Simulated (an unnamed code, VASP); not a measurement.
# HfO2 in VASP and in the unnamed code

Contents of INCAR:

```
SYSTEM = HfO2
ALGO = Normal ; EDIFF = 1E-6
ENCUT = 520 ; GGA = PE
ISIF = 2 ; ISMEAR = 0
LASPH = .TRUE. ; LCHARG = .FALSE.
LREAL = .FALSE. ; LWAVE = .FALSE.
NBANDS = 56 ; NELM = 60
PREC = Accurate ; SIGMA = 0.05
```

The input KPOINTS:

```
k-points
0
G
  4 4 4
  0 0 0
```

File POSCAR:

```
HfO2
1.0
    5.2938028960      0.0000000000      0.0000000000
    0.0000000000      5.0692310269      0.0000000000
    0.0000000000      0.0000000000      5.1009634354
Hf O
4 8
Direct
    0.0326151388      0.2662882046      0.2399856306
    0.4673848612      0.2662882046      0.7399856306
    0.5326151388      0.7337117954      0.2399856306
    0.9673848612      0.7337117954      0.7399856306
    0.3653937384      0.0675958046      0.3831527449
    0.1346062616      0.0675958046      0.8831527449
    0.7291834888      0.4628122349      0.4898616244
    0.7708165112      0.4628122349      0.9898616244
    0.2708165112      0.5371877651      0.9898616244
    0.2291834888      0.5371877651      0.4898616244
    0.8653937384      0.9324041954      0.3831527449
    0.6346062616      0.9324041954      0.8831527449
```

Input for the unnamed code:

```yaml
crystal:
  lattice:
    - [5.293802896, 0.0, 0.0]
    - [0.0, 5.0692310269, 0.0]
    - [0.0, 0.0, 5.1009634354]
  atoms:
    - { symbol: Hf, position: [0.0326151388, 0.2662882046, 0.2399856306] }
    - { symbol: Hf, position: [0.4673848612, 0.2662882046, 0.7399856306] }
    - { symbol: Hf, position: [0.5326151388, 0.7337117954, 0.2399856306] }
    - { symbol: Hf, position: [0.9673848612, 0.7337117954, 0.7399856306] }
    - { symbol: O, position: [0.3653937384, 0.0675958046, 0.3831527449] }
    - { symbol: O, position: [0.1346062616, 0.0675958046, 0.8831527449] }
    - { symbol: O, position: [0.7291834888, 0.4628122349, 0.4898616244] }
    - { symbol: O, position: [0.7708165112, 0.4628122349, 0.9898616244] }
    - { symbol: O, position: [0.2708165112, 0.5371877651, 0.9898616244] }
    - { symbol: O, position: [0.2291834888, 0.5371877651, 0.4898616244] }
    - { symbol: O, position: [0.8653937384, 0.9324041954, 0.3831527449] }
    - { symbol: O, position: [0.6346062616, 0.9324041954, 0.8831527449] }
basis:
  ecutwfc: 420
kpoints:
  mp_grid: { grid: [4, 4, 4] }
hamiltonian:
  xc: pbe
scf:
  occupations: { method: gaussian, width: 0.05 }
output:
  forces: true
  stress: true
  eigenvalues: true
```

Alike in both runs: task single point; functional PBE; k mesh 4 × 4 × 4; occupations gaussian, width 0.05 eV; no spin polarisation.

```csv
,VASP,unnamed code
version,VASP 6.6.1,unnamed code
potentials or method,"VASP PAW PBE potentials, release 64 (Hf_pv, O)","scalar-relativistic, plane waves, PAW"
plane-wave cutoff (eV),520,420
valence electrons in the cell,88,152
```

VASP gave:

- gap on the k mesh at the Fermi level (eV): 4.36
- least direct gap on the mesh (eV): 4.57
- pressure (GPa): -3.1
- traceless stress, the component that is largest in VASP (GPa): 0.07
- rms of the force components (eV/Å): 0.026

Estimate the unnamed code's values.

gap on the k mesh at the Fermi level (eV): 4.41; least direct gap on the mesh (eV): 4.62; pressure (GPa): 0.0; traceless stress, the component that is largest in VASP (GPa): 0.01; rms of the force components (eV/Å): 0.001.

Atom by atom the forces differ by 0.026 eV/Å (rms over components). VASP's potentials hold 88 valence electrons a cell and the unnamed code's 152, so a difference there can come from the potentials and not from the codes.

Spin-orbit coupling is off throughout.

Run times:

- unnamed code: 7.1 s of wall time on 2 threads of an Intel Xeon Platinum 8488C (Sapphire Rapids), started by `dft run input.yaml --threads 2 --pin off --max-ram 5120MiB --backend cpu --events-out ev --progress --plain --runs-dir out`.

Each time is that of a single run on a shared host, so it is rough. A time includes anything else that the run computed. The unnamed code was a development build.
